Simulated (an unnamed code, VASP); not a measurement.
## CoSi in VASP and in the unnamed code

```
Co Si
1.0
     2.78541    0.00000    0.00000
     0.00000    2.78541    0.00000
     0.00000    0.00000    2.78541
Co Si
1 1
Direct
  0.00000 0.00000 0.00000
  0.50000 0.50000 0.50000
```

Alike in both runs: functional PBE; k mesh 20 × 20 × 20; occupations gaussian, width 0.1 eV; collinear spin.

The unnamed code relaxed the structure, and its values are those at the end. VASP's run is a single point on that final structure, the one shown.

|  | VASP | unnamed code |
| --- | --- | --- |
| version | VASP 6.6.1 | unnamed code |
| potentials or method | VASP PAW PBE potentials, release 64 (Co, Si) | scalar-relativistic, plane waves, PAW |
| plane-wave cutoff (eV) | 600 | 420 |
| valence electrons in the cell | 13 | 21 |

The unnamed code gave:

| Quantity | Value |
| --- | --- |
| gap on the k mesh at the Fermi level (eV) | none |
| pressure (GPa) | 0.0 |
| net moment per atom (μB) | 0.31 |
| size of the moment on the site where the two differ most (μB) | 0.62 |

Task: Which values does VASP return?

Result: gap on the k mesh at the Fermi level (eV): none; pressure (GPa): -0.3; net moment per atom (μB): 0.30; size of the moment on the site where the two differ most (μB): 0.60.

Site moments also hang on the region over which each program counts them. A gap of «none» marks a metal or a gap that the smearing closes. VASP's potentials hold 13 valence electrons a cell and the unnamed code's 21, so a difference there can come from the potentials and not from the codes.

Cost of the runs:

|  | VASP | unnamed code |
| --- | --- | --- |
| wall time | not given | 64 s |
| run on | 1 core | 1 thread |
| processor | Intel Xeon 6975P-C (Granite Rapids) | Arm Neoverse V1 |
| launch command | `mpirun -np 1 vasp_std > vasp.out` | `dft run input.yaml --threads 1 --pin off --max-ram 2560MiB --backend cpu --events-out ev --progress --plain --runs-dir out` |

Each time is that of a single run on a host shared with other jobs, which can slow it. The unnamed code's time covers its whole relaxation, of 4 steps. The unnamed code was a development build.
